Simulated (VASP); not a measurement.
# BeH2 (Fm-3m) in VASP: a series of runs

The runs below take BeH2 through single point, relaxation of cell and atoms, with PBE.

Everything below comes from runs of VASP 6.6.1. Logs are shortened: lines on timing, memory, paths and dates and some standing lists are left out, and cuts for length are marked.

### Step 1. The cell of the first run

The structure is cubic, space group Fm-3m (No. 225). The conventional cell has a = 3.952 Å, b = 3.952 Å, c = 3.952 Å, α = 90.00°, β = 90.00°, γ = 90.00°. Be (site symmetry m-3m) has 8 H at 1.71 Å within 2.3 Å. H (site symmetry -43m) has 4 Be at 1.71 Å and 6 H at 1.98 Å within 2.3 Å.

The cell was generated, and may not be a known phase.

### Step 2. Single point, PBE

INCAR

```
SYSTEM = BeH2
PREC = Accurate
ENCUT = 600
EDIFF = 1E-6
ISMEAR = 0
SIGMA = 0.1
LREAL = .False.
LASPH = .True.
NELM = 120
ALGO = Normal
ISIF = 2
LWAVE = .False.
LCHARG = .True.
GGA = PE
LELF = .True.
LVHAR = .True.
NBANDS = 9
GGA_COMPAT = .False.
```

KPOINTS

```
regular mesh
0
Gamma
  6 6 6
  0 0 0
```

POSCAR

```
BeH2
1.0
    0.0000000000      1.9759032999      1.9759032999
    1.9759032999      0.0000000000      1.9759032999
    1.9759032999      1.9759032999      0.0000000000
Be H
1 2
Direct
    0.0000000000      0.0000000000      0.0000000000
    0.2500000000      0.2500000000      0.2500000000
    0.7500000000      0.7500000000      0.7500000000
```

Potentials or basis: VASP PAW PBE potentials, release 64 (Be, H).

The run is started by

```bash
cat potpaw_PBE.64/Be/POTCAR potpaw_PBE.64/H/POTCAR > POTCAR
mpirun -np 1 vasp_std > vasp.out
```

OUTCAR:

```text
SYSTEM = BeH2
   PREC = Accurate
   ENCUT = 600
   EDIFF = 1E-6
   ISMEAR = 0
   LREAL = .False.
   LASPH = .True.
   NELM = 120
   ISIF = 2
   GGA = PE

 ion  position               nearest neighbor table
   1  0.000  0.000  0.000-
   2  0.250  0.250  0.250-
   3  0.750  0.750  0.750-

  LATTYP: Found a face centered cubic cell.
 ALAT       =     3.9518065998

  Lattice vectors:

 A1 = (   0.0000000000,   1.9759032999,   1.9759032999)
 A2 = (   1.9759032999,   0.0000000000,   1.9759032999)
 A3 = (   1.9759032999,   1.9759032999,   0.0000000000)

Analysis of symmetry for initial positions (statically):
=====================================================================
 Subroutine PRICEL returns:
 Original cell was already a primitive cell.

 Routine SETGRP: Setting up the symmetry group for a
 face centered cubic supercell.

 Subroutine GETGRP returns: Found 48 space group operations
 (whereof 48 operations were pure point group operations)
 out of a pool of 48 trial point group operations.

The static configuration has the point symmetry O_h .

Analysis of symmetry for dynamics (positions and initial velocities):
=====================================================================
 Subroutine PRICEL returns:
 Original cell was already a primitive cell.

 Routine SETGRP: Setting up the symmetry group for a
 face centered cubic supercell.

 Subroutine GETGRP returns: Found 48 space group operations
 (whereof 48 operations were pure point group operations)
 out of a pool of 48 trial point group operations.

The dynamic configuration has the point symmetry O_h .

 Subroutine INISYM returns: Found 48 space group operations
 (whereof 48 operations are pure point group operations),
 and found     1 'primitive' translations

----------------------------------------------------------------------------------------

                                     Primitive cell

  volume of cell :      15.4286

  direct lattice vectors                    reciprocal lattice vectors
     0.000000000  1.975903300  1.975903300    -0.253048821  0.253048821  0.253048821
     1.975903300  0.000000000  1.975903300     0.253048821 -0.253048821  0.253048821
     1.975903300  1.975903300  0.000000000     0.253048821  0.253048821 -0.253048821

  length of vectors
     2.794349245  2.794349245  2.794349245     0.438293414  0.438293414  0.438293414

  position of ions in fractional coordinates (direct lattice)
     0.000000000  0.000000000  0.000000000
     0.250000000  0.250000000  0.250000000
     0.750000000  0.750000000  0.750000000

  ion indices of the primitive-cell ions
   primitive index   ion index
                 1           1
                 2           2
                 3           3

----------------------------------------------------------------------------------------

 KPOINTS: regular mesh

Automatic generation of k-mesh.
 Grid dimensions read from file:
 generate k-points for:    6    6    6

 Generating k-lattice:

  Cartesian coordinates                     Fractional coordinates (reciprocal lattice)
    -0.042174803  0.042174803  0.042174803     0.166666667  0.000000000  0.000000000
     0.042174803 -0.042174803  0.042174803     0.000000000  0.166666667  0.000000000
     0.042174803  0.042174803 -0.042174803     0.000000000  0.000000000  0.166666667

  Length of vectors
     0.073048902  0.073048902  0.073048902

  Shift w.r.t. Gamma in fractional coordinates (k-lattice)
     0.000000000  0.000000000  0.000000000

 Subroutine IBZKPT returns following result:
 ===========================================

 Found     16 irreducible k-points:

 Following reciprocal coordinates:
            Coordinates               Weight
  0.000000  0.000000  0.000000      1.000000
  0.166667  0.000000  0.000000      8.000000
  0.333333  0.000000  0.000000      8.000000
  0.500000  0.000000  0.000000      4.000000
  0.166667  0.166667  0.000000      6.000000
  0.333333  0.166667  0.000000     24.000000
[... 8 lines left out ...]
 -0.333333  0.333333  0.166667     24.000000
 -0.333333  0.500000  0.166667     12.000000
   k-points           NKPTS =     16   k-points in BZ     NKDIM =     16   number of bands    NBANDS=      9
   number of dos      NEDOS =    301   number of ions     NIONS =      3
   total plane-waves  NPLWV =  13824
   dimension x,y,z NGX =    24 NGY =   24 NGZ =   24
   dimension x,y,z NGXF=    48 NGYF=   48 NGZF=   48
   ions per type =               1   2
   NGX,Y,Z   is equivalent  to a cutoff of  14.28, 14.28, 14.28 a.u.
   NGXF,Y,Z  is equivalent  to a cutoff of  28.56, 28.56, 28.56 a.u.
 SYSTEM =  BeH2
   PREC   = accura    normal or accurate (medium, high low for compatibility)
   ISTART =      0    job   : 0-new  1-cont  2-samecut
   ICHARG =      2    charge: 1-file 2-atom 10-const
   ISPIN  =      1    spin polarized calculation?
   LNONCOLLINEAR =      F non collinear calculations
   LSORBIT =      F    spin-orbit coupling
   LASPH  =      T    aspherical Exc in radial PAW
   ENCUT  =  600.0 eV  44.10 Ry    6.64 a.u.   5.58  5.58  5.58*2*pi/ulx,y,z
   NELM   =    120;   NELMIN=  2; NELMDL= -5     # of ELM steps
   EDIFF  = 0.1E-05   stopping-criterion for ELM
   LREAL  =      F    real-space projection
   EDIFFG = 0.1E-04   stopping-criterion for IOM
   NSW    =      0    number of steps for IOM
   IBRION =     -1    ionic relax: 0-MD 1-quasi-New 2-CG
   NFREE  =      0    steps in history (QN), initial steepest desc. (CG)
   ISIF   =      2    stress and relaxation
   ISYM   =      2    0-nonsym 1-usesym 2-fastsym
   POTIM  = 0.5000    time-step for ionic-motion
   TEBEG  =    0.0;   TEEND  =   0.0 temperature during run
   PSTRESS=    0.0 pullay stress
   NELECT =       4.0000    total number of electrons
   NUPDOWN=      -1.0000    fix difference up-down
   EMIN   =  10.00;   EMAX   =-10.00  energy-range for DOS
   EFERMI =   0.00;   METHOD = LEGACY
   ISMEAR =     0;   SIGMA  =   0.10  broadening in eV -4-tet -1-fermi 0-gaus
   EFERMI_NEDOS =   21; number of points for ismear=-14 and -15
   IALGO  =     38    algorithm
   IMIX   =      4    mixing-type and parameters
     AMIX     =   0.40;   BMIX     =  1.00
     AMIX_MAG =   1.60;   BMIX_MAG =  1.00
  volume/ion in A,a.u.               =       5.14        34.71
[... 54 lines left out ...]
      7      21.5805      0.00000
      8      21.6934      0.00000
      9      25.8128      0.00000

 k-point     3 :       0.3333    0.0000    0.0000
  band No.  band energies     occupation
      1      -5.9863      2.00000
      2       1.8903      2.00000
      3      12.9081      0.00000
      4      12.9081      0.00000
      5      14.0378      0.00000
      6      18.4093      0.00000
      7      20.5441      0.00000
      8      20.5441      0.00000
      9      28.0971      0.00000

 k-point     4 :       0.5000    0.0000    0.0000
  band No.  band energies     occupation
      1      -3.2047      2.00000
      2      -2.0975      2.00000
      3      12.5859      0.00000
      4      12.5859      0.00000
      5      15.9386      0.00000
      6      15.9646      0.00000
      7      19.6009      0.00000
      8      19.6009      0.00000
      9      27.6461      0.00000

 k-point     5 :       0.1667    0.1667    0.0000
  band No.  band energies     occupation
      1      -7.7419      2.00000
      2       7.3515      0.00000
      3      12.0612      0.00000
      4      12.0612      0.00000
      5      13.6609      0.00000
      6      19.1512      0.00000
      7      24.0837      0.00000
      8      24.0837      0.00000
      9      24.2680      0.00000

 k-point     6 :       0.3333    0.1667    0.0000
  band No.  band energies     occupation
      1      -6.2418      2.00000
      2       3.7837      2.00000
      3      10.9083      0.00000
      4      11.3854      0.00000
      5      12.2351      0.00000
      6      17.6770      0.00000
      7      24.4580      0.00000
      8      24.5901      0.00000
      9      25.7816      0.00000

 k-point     7 :       0.5000    0.1667    0.0000
  band No.  band energies     occupation
      1      -3.5213      2.00000
      2      -0.7450      2.00000
      3       9.6711      0.00000
      4      10.9837      0.00000
      5      13.0075      0.00000
      6      18.0713      0.00000
      7      22.6875      0.00000
      8      23.2329      0.00000
      9      27.1555      0.00000

 k-point     8 :      -0.3333    0.1667    0.0000
  band No.  band energies     occupation
      1      -4.4962      2.00000
      2       0.4575      2.00000
      3       8.8244      0.00000
      4      12.2170      0.00000
      5      14.8308      0.00000
      6      16.6090      0.00000
      7      21.9114      0.00000
      8      25.0920      0.00000
      9      27.4406      0.00000

 k-point     9 :      -0.1667    0.1667    0.0000
  band No.  band energies     occupation
      1      -6.8652      2.00000
      2       4.5241      2.00000
      3       9.9774      0.00000
      4      13.9425      0.00000
      5      14.5668      0.00000
      6      17.9220      0.00000
      7      22.4415      0.00000
      8      23.1710      0.00000
      9      26.5851      0.00000

 k-point    10 :       0.3333    0.3333    0.0000
  band No.  band energies     occupation
      1      -5.3115      2.00000
      2       4.9781      2.00000
      3       8.2891      0.00000
      4       9.3616      0.00000
      5       9.3616      0.00000
      6      16.1647      0.00000
      7      25.9129      0.00000
      8      29.4055      0.00000
      9      29.4055      0.00000

 k-point    11 :       0.5000    0.3333    0.0000
  band No.  band energies     occupation
      1      -3.3767      2.00000
      2       1.9230      2.00000
      3       5.9317      0.00000
      4       9.0981      0.00000
      5      10.3906      0.00000
      6      17.5456      0.00000
      7      23.4575      0.00000
      8      28.8305      0.00000
      9      32.4166      0.00000

 k-point    12 :      -0.3333    0.3333    0.0000
  band No.  band energies     occupation
      1      -1.7884      2.00000
      2      -1.1132      2.00000
      3       5.8330      0.00000
      4      10.1751      0.00000
      5      12.3514      0.00000
      6      19.8180      0.00000
      7      21.6204      0.00000
      8      26.7187      0.00000
      9      28.7716      0.00000

 k-point    13 :       0.5000    0.5000    0.0000
  band No.  band energies     occupation
      1      -3.1032      2.00000
      2       4.0926      2.00000
      3       4.3681      2.00000
      4       8.4103      0.00000
      5       8.4103      0.00000
      6      15.9575      0.00000
      7      25.1280      0.00000
      8      33.6505      0.00000
      9      33.6505      0.00000

 k-point    14 :       0.5000    0.3333    0.1667
  band No.  band energies     occupation
      1      -4.3965      2.00000
      2       1.7692      2.00000
      3       7.7496      0.00000
      4       8.9839      0.00000
      5      14.1344      0.00000
      6      17.2609      0.00000
      7      22.3697      0.00000
      8      27.4033      0.00000
      9      28.2076      0.00000

 k-point    15 :      -0.3333    0.3333    0.1667
  band No.  band energies     occupation
      1      -1.6937      2.00000
      2      -1.2493      2.00000
      3       7.0206      0.00000
      4       7.6160      0.00000
      5      15.7965      0.00000
      6      17.1516      0.00000
      7      21.6821      0.00000
      8      25.8822      0.00000
      9      31.7227      0.00000

 k-point    16 :      -0.3333    0.5000    0.1667
  band No.  band energies     occupation
      1      -2.1050      2.00000
      2       0.8053      2.00000
      3       4.9066      2.00000
      4       7.0592      0.00000
      5      13.4743      0.00000
      6      18.4283      0.00000
      7      21.0042      0.00000
      8      28.5901      0.00000
      9      33.9668      0.00000

------------------------ aborting loop because EDIFF is reached ----------------------------------------

  FORCE on cell =-STRESS in cart. coord.  units (eV):
  Direction    XX          YY          ZZ          XY          YZ          ZX
  --------------------------------------------------------------------------------------
  -------------------------------------------------------------------------------------
  Total       -0.0150021     -0.0150021     -0.0150021     -0.0000000     -0.0000000      0.0000000
  in kB       -1.5578864     -1.5578864     -1.5578864     -0.0000000     -0.0000000      0.0000000
  external PRESSURE =      -1.5578864 kB  Pullay stress =       0.0000000 kB

 VOLUME and BASIS-vectors are now :
 -----------------------------------------------------------------------------
  energy-cutoff  :      600.00
  volume of cell :       15.43
      direct lattice vectors                 reciprocal lattice vectors
     0.000000000  1.975903300  1.975903300    -0.253048821  0.253048821  0.253048821
     1.975903300  0.000000000  1.975903300     0.253048821 -0.253048821  0.253048821
     1.975903300  1.975903300  0.000000000     0.253048821  0.253048821 -0.253048821

 POSITION                                       TOTAL-FORCE (eV/Angst)
 -----------------------------------------------------------------------------------
      0.00000      0.00000      0.00000        -0.000000     -0.000000     -0.000000
      0.98795      0.98795      0.98795         0.000000      0.000000     -0.000000
      2.96385      2.96385      2.96385         0.000000      0.000000      0.000000
 -----------------------------------------------------------------------------------
    total drift:                                0.000000      0.000000      0.000000

  FREE ENERGIE OF THE ION-ELECTRON SYSTEM (eV)
  ---------------------------------------------------
  free  energy   TOTEN  =        -9.2108573634 eV

  energy  without entropy=       -9.2108573633  energy(sigma->0) =       -9.21085736
```

It took 3.1 s on 1 thread of Intel Xeon 8259CL, shared host; peak memory 0.13 GiB.

Results:

| Quantity | Value |
| --- | --- |
| Free energy | -9.2109 eV |
| Pressure | -0.2 GPa |
| Band gap on the k mesh | zero (bands 2 and 3 overlap by 4.87 eV) |

Caveat: the k points lie up to 0.46 Å⁻¹ apart, too coarse for converged energies and pressures of a metal.

### Step 3. Single point, PBE

This run uses another cell than the first one, of 7.78 Å³/atom.

INCAR

```
PREC = Accurate
ENCUT = 600
EDIFF = 1E-6
ISMEAR = 0
SIGMA = 0.1
LREAL = False
LASPH = True
NELM = 120
ALGO = Normal
ISIF = 2
LWAVE = False
LCHARG = False
GGA = PE
NBANDS = 9
GGA_COMPAT = False
```

KPOINTS

```
Automatic mesh
0
Gamma
  6 6 6
```

POSCAR

```
BeH2
1.0
    0.0000000000      2.2678797200      2.2678797200
    2.2678797200      0.0000000000      2.2678797200
    2.2678797200      2.2678797200      0.0000000000
Be H
1 2
Direct
    0.0000000000      0.0000000000      0.0000000000
    0.2500000000      0.2500000000      0.2500000000
    0.7500000000      0.7500000000      0.7500000000
```

Potentials or basis: VASP PAW PBE potentials, release 64 (Be, H).

The run is started by

```bash
cat potpaw_PBE.64/Be/POTCAR potpaw_PBE.64/H/POTCAR > POTCAR
mpirun -np 1 vasp_std > vasp.out
```

It took 5.1 s on 1 thread of Intel Xeon 8259CL, shared host; peak memory 0.15 GiB.

The run converged. Its results:

| Item | Value |
| --- | --- |
| Free energy | -8.5580 eV |
| Pressure | -19.8 GPa |
| Band gap on the k mesh | zero (bands 2 and 3 overlap by 3.18 eV) |

Levels at points of the mesh, in eV from the Fermi level:
```
           k point  band 1  band 2  band 3  band 4  band 5  band 6  band 7
(0.00, 0.00, 0.00)  -10.48    2.35    6.99    6.99    6.99   12.34   12.34
(0.50, 0.00, 0.00)   -6.09   -5.78    5.56    5.56    6.65    8.31   11.93
(0.50, 0.50, 0.00)   -6.18   -1.08   -0.83    2.75    2.75    8.19   13.93
```

Caveat: the k points lie up to 0.40 Å⁻¹ apart, too coarse for converged energies and pressures of a metal.

### Step 4. Relaxation of cell and atoms, PBE

This run uses another cell than the first one, of 7.78 Å³/atom.

INCAR

```
PREC = Accurate
ENCUT = 600
EDIFF = 1E-7
ISMEAR = 0
SIGMA = 0.1
LREAL = False
LASPH = True
NELM = 120
ALGO = Normal
ISIF = 3
LWAVE = False
LCHARG = False
GGA = PE
IBRION = 2
NSW = 90
EDIFFG = -0.04
GGA_COMPAT = False
NELMIN = 4
```

KPOINTS

```
regular mesh
0
Gamma
  6 6 6
```

POSCAR is that of step 3.

The run is started by

```bash
cat potpaw_PBE.64/Be/POTCAR potpaw_PBE.64/H/POTCAR > POTCAR
mpirun -np 1 vasp_std > vasp.out
```

Wall time 18 s (1 thread of Intel Xeon 8259CL, shared host); peak memory 0.16 GiB.

The run converged. Its results:

```yaml
Free_energy: -9.2118 eV
Relaxed_volume: 5.13 Å³/atom
Relaxed_cell: a = 2.793 Å, b = 2.793 Å, c = 2.793 Å, α = 60.00°, β = 60.00°, γ = 60.00°
Space_group_after_relaxing_to_0.1_Å: Fm-3m (No. 225)
Energy_gained_by_relaxing: 217.9 meV/atom
Ionic_steps: 6
Pressure_after_relaxing: 0.0 GPa
Band_gap_on_the_k_mesh: zero (bands 2 and 3 overlap by 4.88 eV)
```

Step by step:
```csv
step,energy change (eV),largest force (eV/Å),pressure (GPa),volume (Å³)
1,0.0000,0.0000,-19.80,23.33
2,-0.3545,0.0000,-16.39,20.23
3,-0.6140,0.0000,-7.72,16.95
4,-0.2090,0.0000,45.08,11.50
5,-0.6518,0.0000,-1.94,15.74
6,-0.6538,0.0000,0.05,15.40
```

Final structure:
```xyz
3
Lattice="0.0000 1.9748 1.9748 1.9748 0.0000 1.9748 1.9748 1.9748 0.0000" Properties=species:S:1:pos:R:3 pbc="T T T"
Be    0.0000    0.0000    0.0000
H     0.9874    0.9874    0.9874
H     2.9622    2.9622    2.9622
```

Levels at points of the mesh, in eV from the Fermi level:
| k point | band 1 | band 2 | band 3 | band 4 | band 5 |
| --- | --- | --- | --- | --- | --- |
| (0.00, 0.00, 0.00) | -14.04 | 3.83 | 9.33 | 9.33 | 9.33 |
| (0.50, 0.00, 0.00) | -8.63 | -7.52 | 7.18 | 7.18 | 10.55 |
| (0.50, 0.50, 0.00) | -8.52 | -1.32 | -1.04 | 3.00 | 3.00 |

Caveat: the k points lie up to 0.46 Å⁻¹ apart in the final cell, too coarse for converged energies and pressures of a metal; the volume moved by over 15 % at a fixed basis, so the end points are rough.

### Step 5. The runs side by side

| task | cell | gap on the mesh (eV) | pressure (GPa) |
| --- | --- | --- | --- |
| single point | a = 2.794 Å, angles 60.0°, 3 atoms | none | -0.2 |
| single point | a = 3.207 Å, angles 60.0°, 3 atoms | none | -19.8 |
| relaxation of cell and atoms | relaxed from a = 3.207 Å, angles 60.0°, 3 atoms | none | 0.0 |

Alike in all rows: level PBE; potentials or basis VASP PAW PBE potentials, release 64 (Be, H); no spin polarisation; k mesh 6 × 6 × 6; cutoff (eV) 600; smearing gaussian 0.1 eV.

Caveats: all runs use coarse meshes; the volume moved by over 15 % at a fixed basis, so the end points are rough (at least some runs).

Absolute energies hang on the potentials; compare differences alone.
